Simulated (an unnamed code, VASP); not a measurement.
## BN in VASP and in the unnamed code

Contents of INCAR:

```
SYSTEM = BN
ALGO = Normal
EDIFF = 1E-6
ENCUT = 520
GGA = PE
ISIF = 2
ISMEAR = -1
LASPH = .TRUE.
LCHARG = .FALSE.
LREAL = .FALSE.
LWAVE = .FALSE.
NBANDS = 11
NELM = 80
PREC = Accurate
SIGMA = 0.02
```

File KPOINTS:

```
k-points
0
G
  12 12 12
  0 0 0
```

The input POSCAR:

```
BN
1.0
    0.0000000000      1.8048245554      1.8048245554
    1.8048245554      0.0000000000      1.8048245554
    1.8048245554      1.8048245554      0.0000000000
B N
1 1
Direct
    0.0000000000      0.0000000000      0.0000000000
    0.2500000000      0.2500000000      0.2500000000
```

Input for the unnamed code:

```yaml
crystal:
  lattice:
    - [0.0, 1.8048245554, 1.8048245554]
    - [1.8048245554, 0.0, 1.8048245554]
    - [1.8048245554, 1.8048245554, 0.0]
  atoms:
    - { symbol: B, position: [0.0, 0.0, 0.0] }
    - { symbol: "N", position: [0.25, 0.25, 0.25] }
kpoints:
  mp_grid: { grid: [12, 12, 12] }
  band_path:
    path:
      - [[0.0, 0.0, 0.0], [-0.5, -0.5, -6.528638914523e-34], [-0.375, -0.375, 0.25]]
      - [[-0.375, 2.493162553711e-18, 0.375], [0.0, 0.0, 0.0], [-8.968156795305e-18, -8.968156795305e-18, 0.5], [-0.5, -0.25, 0.25], [-0.5, -0.5, -6.528638914523e-34]]
    npoints: 10
hamiltonian:
  xc: pbe
scf:
  occupations: { method: fermi_dirac, width: 0.02 }
  n_extra_bands: 4
output:
  forces: true
  stress: true
  eigenvalues: true
```

Alike in both runs: task single point; functional PBE; k mesh 12 × 12 × 12; occupations fermi-dirac, width 0.02 eV; no spin polarisation.

|  | VASP | unnamed code |
| --- | --- | --- |
| version | VASP 6.6.1 | unnamed code |
| potentials or method | VASP PAW PBE potentials, release 64 (B, N) | plane waves, PAW |
| plane-wave cutoff (eV) | 520 | 420 |
| valence electrons in the cell | 8 | 8 |

|  | VASP | unnamed code | unnamed code less VASP |
| --- | --- | --- | --- |
| gap on the k mesh at the Fermi level (eV) | 4.46 | 4.48 | +0.012 |
| pressure (GPa) | 5.0 | 4.7 | -0.29 |

The functional is the same, so the differences come from potentials, cutoffs and numerics.

Run times:

|  | VASP | unnamed code |
| --- | --- | --- |
| wall time | not given | 1.5 s |
| run on | 1 core | 1 thread |
| processor | Intel Xeon Platinum 8488C (Sapphire Rapids) | Arm Neoverse V1 |
| launch command | `mpirun -np 1 vasp_std > vasp.out` | `dft run input.yaml --threads 1 --pin off --max-ram 2304MiB --backend cpu --events-out ev --progress --plain --runs-dir out` |

Each run was timed once on a shared host, so it is rough. A run may also have computed things that aren't shown. The unnamed code was a development build.
